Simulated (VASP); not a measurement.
# SnO (Cmce) in VASP: single point with PBEsol

Aim: the single point of SnO with PBEsol.

Everything below comes from runs of VASP 6.6.1. Logs are shortened: lines on timing, memory, paths and dates and some standing lists are left out, and cuts for length are marked.

## (1) The cell of the first run

The structure is orthorhombic, space group Cmce (No. 64). Conventional cell: a = 5.360 Å, b = 5.362 Å, c = 10.222 Å, α = 90.00°, β = 90.00°, γ = 90.00°. Within 2.9 Å of Sn (site symmetry m) lie 4 O at 2.23 Å. Within 2.9 Å of O (site symmetry 2) lie 4 Sn at 2.23 Å and 4 O at 2.68 Å.

## (2) Single point, PBEsol

Contents of INCAR:

```
ALGO = Normal
EDIFF = 1E-6
ENCUT = 1340
GGA = PS
GGA_COMPAT = F
ISIF = 2
ISMEAR = 0
LASPH = T
LCHARG = T
LELF = T
LREAL = F
LVHAR = T
LWAVE = F
NBANDS = 50
NELM = 120
PREC = Accurate
SIGMA = 0.01
```

Contents of KPOINTS:

```
k-points
0
Gamma
  5 5 2
```

Contents of POSCAR:

```
SnO
1.0
    2.6799320279     -2.6807976238      0.0000000000
    2.6799320279      2.6807976238      0.0000000000
    0.0000000000      0.0000000000     10.2219600000
Sn O
4 4
Direct
    0.7493981645      0.2506018355      0.8642220729
    0.2506018355      0.7493981645      0.1357779271
    0.7506018355      0.2493981645      0.3642220729
    0.2493981645      0.7506018355      0.6357779271
    0.2505869768      0.2494130232      0.2500000000
    0.7494130232      0.7505869768      0.7500000000
    0.2494130232      0.2505869768      0.7500000000
    0.7505869768      0.7494130232      0.2500000000
```

Potentials or basis: VASP PAW PBE potentials, release 64 (Sn_d, O_h).

Run with:

```bash
$ cat potpaw_PBE.64/Sn_d/POTCAR potpaw_PBE.64/O_h/POTCAR > POTCAR
$ mpirun -np 1 vasp_std > vasp.out
```

OUTCAR:

```text
EDIFF = 1E-6
   ENCUT = 1340
   GGA = PS
   ISIF = 2
   ISMEAR = 0
   LASPH = T
   LREAL = F
   NELM = 120
   PREC = Accurate

 ion  position               nearest neighbor table
   1  0.749  0.251  0.864-   6 2.23   7 2.23   7 2.23   6 2.23   4 3.55   4 3.55   4 3.56   4 3.56

   2  0.251  0.749  0.136-   5 2.23   8 2.23   5 2.23   8 2.23   3 3.55   3 3.55   3 3.56   3 3.56

   3  0.751  0.249  0.364-   5 2.23   8 2.23   8 2.23   5 2.23   2 3.55   2 3.55   2 3.56   2 3.56

   4  0.249  0.751  0.636-   6 2.23   7 2.23   6 2.23   7 2.23   1 3.55   1 3.55   1 3.56   1 3.56

   5  0.251  0.249  0.250-   2 2.23   3 2.23   3 2.23   2 2.23
   6  0.749  0.751  0.750-   1 2.23   4 2.23   1 2.23   4 2.23
   7  0.249  0.251  0.750-   1 2.23   4 2.23   4 2.23   1 2.23
   8  0.751  0.749  0.250-   2 2.23   3 2.23   2 2.23   3 2.23

  LATTYP: Found a base centered orthorhombic cell.
 ALAT       =     5.3598640558
 B/A-ratio  =     1.0003229917
 C/A-ratio  =     1.9071304596

  Lattice vectors:

 A1 = (   2.6799320279,  -2.6807976238,   0.0000000000)
 A2 = (   2.6799320279,   2.6807976238,   0.0000000000)
 A3 = (   0.0000000000,   0.0000000000,  10.2219600000)

Analysis of symmetry for initial positions (statically):
=====================================================================
 Subroutine PRICEL returns:
 Original cell was already a primitive cell.

 Routine SETGRP: Setting up the symmetry group for a
 base centered orthorhombic supercell.

 Subroutine GETGRP returns: Found  8 space group operations
 (whereof  4 operations were pure point group operations)
 out of a pool of  8 trial point group operations.

The static configuration has the point symmetry C_2h.
 The point group associated with its full space group is D_2h.

Analysis of symmetry for dynamics (positions and initial velocities):
=====================================================================
 Subroutine PRICEL returns:
 Original cell was already a primitive cell.

 Routine SETGRP: Setting up the symmetry group for a
 base centered orthorhombic supercell.

 Subroutine GETGRP returns: Found  8 space group operations
 (whereof  4 operations were pure point group operations)
 out of a pool of  8 trial point group operations.

The dynamic configuration has the point symmetry C_2h.
 The point group associated with its full space group is D_2h.

 Subroutine INISYM returns: Found  8 space group operations
 (whereof  4 operations are pure point group operations),
 and found     1 'primitive' translations

----------------------------------------------------------------------------------------

                                     Primitive cell

  volume of cell :     146.8764

  direct lattice vectors                    reciprocal lattice vectors
     2.679932028 -2.680797624  0.000000000     0.186571896 -0.186511654  0.000000000
     2.679932028  2.680797624  0.000000000     0.186571896  0.186511654  0.000000000
     0.000000000  0.000000000 10.221960000     0.000000000  0.000000000  0.097828596

  length of vectors
     3.790608338  3.790608338 10.221960000     0.263809912  0.263809912  0.097828596

  position of ions in fractional coordinates (direct lattice)
     0.749398165  0.250601835  0.864222073
     0.250601835  0.749398165  0.135777927
     0.750601835  0.249398165  0.364222073
     0.249398165  0.750601835  0.635777927
     0.250586977  0.249413023  0.250000000
     0.749413023  0.750586977  0.750000000
     0.249413023  0.250586977  0.750000000
     0.750586977  0.749413023  0.250000000

  ion indices of the primitive-cell ions
   primitive index   ion index
                 1           1
                 2           2
                 3           3
                 4           4
                 5           5
                 6           6
                 7           7
                 8           8

----------------------------------------------------------------------------------------

 KPOINTS: k-points

Automatic generation of k-mesh.
 Grid dimensions read from file:
 generate k-points for:    5    5    2

 Generating k-lattice:

  Cartesian coordinates                     Fractional coordinates (reciprocal lattice)
     0.037314379 -0.037302331  0.000000000     0.200000000  0.000000000  0.000000000
     0.037314379  0.037302331  0.000000000     0.000000000  0.200000000  0.000000000
     0.000000000  0.000000000  0.048914298     0.000000000  0.000000000  0.500000000

  Length of vectors
     0.052761982  0.052761982  0.048914298

  Shift w.r.t. Gamma in fractional coordinates (k-lattice)
     0.000000000  0.000000000  0.000000000

 Subroutine IBZKPT returns following result:
 ===========================================

 Found     18 irreducible k-points:

 Following reciprocal coordinates:
            Coordinates               Weight
  0.000000  0.000000  0.000000      1.000000
  0.200000  0.000000  0.000000      4.000000
  0.400000  0.000000  0.000000      4.000000
  0.200000  0.200000  0.000000      2.000000
  0.400000  0.200000  0.000000      4.000000
 -0.400000  0.200000  0.000000      4.000000
[... 10 lines left out ...]
  0.400000  0.400000  0.500000      2.000000
 -0.400000  0.400000  0.500000      2.000000
   k-points           NKPTS =     18   k-points in BZ     NKDIM =     18   number of bands    NBANDS=     50
   number of dos      NEDOS =    301   number of ions     NIONS =      8
   total plane-waves  NPLWV = 290304
   dimension x,y,z NGX =    48 NGY =   48 NGZ =  126
   dimension x,y,z NGXF=    96 NGYF=   96 NGZF=  252
   ions per type =               4   4
   NGX,Y,Z   is equivalent  to a cutoff of  21.05, 21.05, 20.49 a.u.
   NGXF,Y,Z  is equivalent  to a cutoff of  42.10, 42.10, 40.98 a.u.
 SYSTEM =  unknown system
   PREC   = accura    normal or accurate (medium, high low for compatibility)
   ISTART =      0    job   : 0-new  1-cont  2-samecut
   ICHARG =      2    charge: 1-file 2-atom 10-const
   ISPIN  =      1    spin polarized calculation?
   LNONCOLLINEAR =      F non collinear calculations
   LSORBIT =      F    spin-orbit coupling
   LASPH  =      T    aspherical Exc in radial PAW
   ENCUT  = 1340.0 eV  98.49 Ry    9.92 a.u.  11.31 11.31 30.51*2*pi/ulx,y,z
   NELM   =    120;   NELMIN=  2; NELMDL= -5     # of ELM steps
   EDIFF  = 0.1E-05   stopping-criterion for ELM
   LREAL  =      F    real-space projection
   EDIFFG = 0.1E-04   stopping-criterion for IOM
   NSW    =      0    number of steps for IOM
   IBRION =     -1    ionic relax: 0-MD 1-quasi-New 2-CG
   NFREE  =      0    steps in history (QN), initial steepest desc. (CG)
   ISIF   =      2    stress and relaxation
   ISYM   =      2    0-nonsym 1-usesym 2-fastsym
   POTIM  = 0.5000    time-step for ionic-motion
   TEBEG  =    0.0;   TEEND  =   0.0 temperature during run
   PSTRESS=    0.0 pullay stress
   NELECT =      80.0000    total number of electrons
   NUPDOWN=      -1.0000    fix difference up-down
   EMIN   =  10.00;   EMAX   =-10.00  energy-range for DOS
   EFERMI =   0.00;   METHOD = LEGACY
   ISMEAR =     0;   SIGMA  =   0.01  broadening in eV -4-tet -1-fermi 0-gaus
   EFERMI_NEDOS =   21; number of points for ismear=-14 and -15
   IALGO  =     38    algorithm
   IMIX   =      4    mixing-type and parameters
     AMIX     =   0.40;   BMIX     =  1.00
     AMIX_MAG =   1.60;   BMIX_MAG =  1.00
  volume/ion in A,a.u.               =      18.36       123.90
  Fermi-wavevector in a.u.,A,eV,Ry     =   1.336967  2.526502 24.320168  1.787482
  Thomas-Fermi vector in A             =   2.465553
   LORBIT       =      0    0 simple, 1 ext, 2 COOP (PROOUT), +10 PAW based schemes
   GGA     = PS    functional components
   LHFCALC =     F    Hartree Fock is set to
   AEXX    =    0.0000 exact exchange contribution
   IVDW    =     0    specifies the selected vdW correction
   LEPSILON=     F    determine dielectric tensor
   LRPA    =     F    only Hartree local field effects (RPA)
 non-spin polarized calculation
 Gauss-broadening in eV      SIGMA  =   0.01
  energy-cutoff  :     1340.00
  volume of cell :      146.88
 maximum number of plane-waves:     16393
 NGX is ok and might be reduce to    48

 number of electron      80.0000000 magnetization

 Free energy of the ion-electron system (eV)
  ---------------------------------------------------
  ext. energy  EPLUGINS =         0.00000000
  ---------------------------------------------------
  free energy    TOTEN  =       -48.38859287 eV

  energy without entropy =      -48.38859287  energy(sigma->0) =      -48.38859287

 E-fermi :   6.8405     XC(G=0): -10.2054

 val. band max:        6.7138062978   @ k =   0.0000   0.0000   0.0000
 cond. band min:       7.4097498452   @ k =   0.4000   0.4000   0.0000
 fundamental gap:      0.6959435474
 Fermi energy:         6.8404958106

 k-point     1 :       0.0000    0.0000    0.0000
  band No.  band energies     occupation
      1     -15.1586      2.00000
      2     -15.1492      2.00000
      3     -14.7421      2.00000
      4     -14.7324      2.00000
      5     -14.7157      2.00000
      6     -14.7154      2.00000
[... 42 lines left out ...]
     49      12.0590      0.00000
     50      12.0605      0.00000

 k-point     2 :       0.2000    0.0000    0.0000
  band No.  band energies     occupation
      1     -15.1402      2.00000
      2     -15.1349      2.00000
      3     -14.7956      2.00000
      4     -14.7774      2.00000
      5     -14.7098      2.00000
      6     -14.7095      2.00000
[... 42 lines left out ...]
     49      12.0761      0.00000
     50      12.3247      0.00000

 k-point     3 :       0.4000    0.0000    0.0000
  band No.  band energies     occupation
      1     -15.0908      2.00000
      2     -15.0864      2.00000
      3     -14.9841      2.00000
      4     -14.9701      2.00000
      5     -14.7140      2.00000
      6     -14.7072      2.00000
[... 42 lines left out ...]
     49      12.6018      0.00000
     50      12.7475      0.00000

 k-point     4 :       0.2000    0.2000    0.0000
  band No.  band energies     occupation
      1     -15.1293      2.00000
      2     -15.1243      2.00000
      3     -14.8689      2.00000
      4     -14.8600      2.00000
      5     -14.7166      2.00000
      6     -14.7148      2.00000
[... 681 lines left out ...]
 k-point    17 :       0.4000    0.4000    0.5000
  band No.  band energies     occupation
      1     -15.1033      2.00000
      2     -15.1033      2.00000
      3     -15.0748      2.00000
      4     -15.0748      2.00000
      5     -14.6953      2.00000
      6     -14.6953      2.00000
[... 42 lines left out ...]
     49      12.1040      0.00000
     50      12.1040      0.00000

 k-point    18 :      -0.4000    0.4000    0.5000
  band No.  band energies     occupation
      1     -15.1031      2.00000
      2     -15.1031      2.00000
      3     -15.0750      2.00000
      4     -15.0750      2.00000
      5     -14.6953      2.00000
      6     -14.6953      2.00000
[... 42 lines left out ...]
     49      12.1034      0.00000
     50      12.1035      0.00000

------------------------ aborting loop because EDIFF is reached ----------------------------------------

  FORCE on cell =-STRESS in cart. coord.  units (eV):
  Direction    XX          YY          ZZ          XY          YZ          ZX
  --------------------------------------------------------------------------------------
  -------------------------------------------------------------------------------------
  Total        0.1948297      0.1488243     -1.3747177      0.0000000      0.0000000      0.0000000
  in kB        2.1252683      1.6234259    -14.9958855      0.0000000      0.0000000      0.0000000
  external PRESSURE =      -3.7490638 kB  Pullay stress =       0.0000000 kB

 VOLUME and BASIS-vectors are now :
 -----------------------------------------------------------------------------
  energy-cutoff  :     1340.00
  volume of cell :      146.88
      direct lattice vectors                 reciprocal lattice vectors
     2.679932028 -2.680797624  0.000000000     0.186571896 -0.186511654  0.000000000
     2.679932028  2.680797624  0.000000000     0.186571896  0.186511654  0.000000000
     0.000000000  0.000000000 10.221960000     0.000000000  0.000000000  0.097828596

 POSITION                                       TOTAL-FORCE (eV/Angst)
 -----------------------------------------------------------------------------------
      2.67993     -1.33717      8.83404         0.000000     -0.001558      0.076201
      2.67993      1.33717      1.38792         0.000000      0.001558     -0.076201
      2.67993     -1.34363      3.72306         0.000000      0.001558      0.076201
      2.67993      1.34363      6.49890         0.000000     -0.001558     -0.076201
      1.33997     -0.00315      2.55549         0.000000      0.000779      0.000000
      4.01990      0.00315      7.66647         0.000000     -0.000779      0.000000
      1.33997      0.00315      7.66647         0.000000     -0.000779      0.000000
      4.01990     -0.00315      2.55549         0.000000      0.000779      0.000000
 -----------------------------------------------------------------------------------
    total drift:                                0.000000     -0.000000      0.000000

  FREE ENERGIE OF THE ION-ELECTRON SYSTEM (eV)
  ---------------------------------------------------
  free  energy   TOTEN  =       -48.3885928654 eV

  energy  without entropy=      -48.3885928654  energy(sigma->0) =      -48.38859287
```

Wall time 6.4 min (1 thread of AMD EPYC 9R45 (Zen 5), shared host); peak memory 0.82 GiB.

Results:

```yaml
Free_energy: -48.3886 eV
Pressure: -0.4 GPa
Largest_force: 0.076 eV/Å
Band_gap_on_the_k_mesh: 0.70 eV
```

Forces on the atoms (eV/Å):
```
Sn   0.000 -0.002  0.076
Sn   0.000  0.002 -0.076
Sn   0.000  0.002  0.076
Sn   0.000 -0.002 -0.076
O    0.000  0.001  0.000
O    0.000 -0.001  0.000
O    0.000 -0.001  0.000
O    0.000  0.001  0.000
```

Levels at points of the mesh, in eV from the valence-band top:
```
           k point  band 36  band 37  band 38  band 39  band 40  band 41  band 42  band 43  band 44  band 45
(0.00, 0.00, 0.00)    -3.11    -3.10    -3.09    -2.32     0.00     1.69     1.90     3.24     3.24     3.76
(0.00, 0.00, 0.50)    -3.10    -3.10    -3.10    -0.82    -0.82     1.65     1.65     3.75     3.75     3.75
```

Caveat: semilocal functionals underestimate gaps, and a narrow one can read as zero; the PAW data sets were made with another functional, which shifts forces and pressure a little; spin-orbit coupling is left out, which moves the levels of the heavy elements.
